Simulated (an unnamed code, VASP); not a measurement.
CaIr2S4: VASP beside the unnamed code

```
Ca Ir S
1.0
     0.00000    5.24858    5.24858
     5.24858    0.00000    5.24858
     5.24858    5.24858    0.00000
Ca Ir S
2 4 8
Direct
  0.25000 0.25000 0.25000
  0.00000 0.00000 0.00000
  0.12500 0.62500 0.62500
  0.62500 0.62500 0.12500
  0.62500 0.62500 0.62500
  0.62500 0.12500 0.62500
  0.39748 0.39748 0.39748
  0.85252 0.44245 0.85252
  0.39748 0.39748 0.80755
  0.85252 0.85252 0.85252
  0.44245 0.85252 0.85252
  0.85252 0.85252 0.44245
  0.39748 0.80755 0.39748
  0.80755 0.39748 0.39748
```

Alike in both runs: functional PBE; k mesh 6 × 6 × 6; occupations gaussian, width 0.02 eV; no spin polarisation.

The unnamed code relaxed the structure, and its values are those at the end. VASP's run is a single point on that final structure, the one shown.

```csv
,VASP,unnamed code
version,VASP 6.6.1,unnamed code
potentials or method,"VASP PAW PBE potentials, release 64 (Ca_sv, Ir, S)","scalar-relativistic, plane waves, PAW"
plane-wave cutoff (eV),520,420
valence electrons in the cell,104,136
```

```csv
,VASP,unnamed code,unnamed code less VASP
gap on the k mesh at the Fermi level (eV),1.32,1.32,+0.003
least direct gap on the mesh (eV),1.32,1.32,+0.003
pressure (GPa),0.2,0.0,-0.18
rms of the force components (eV/Å),0.004,0.000,-0.0035
```

VASP's potentials hold 104 valence electrons a cell and the unnamed code's 136, so a difference there can come from the potentials and not from the codes.

Neither program's run includes spin-orbit coupling.

How long it took:

- unnamed code: 54 s of wall time on 1 thread of an Intel Xeon 6975P-C (Granite Rapids), started by `dft run input.yaml --threads 1 --pin off --max-ram 2560MiB --backend cpu --events-out ev --progress --plain --runs-dir out`.

Each run was timed once on a host shared with other jobs, which can slow it. The unnamed code's time covers its whole relaxation, of 4 steps. The unnamed code was a development build. These times show the scale of the cost.
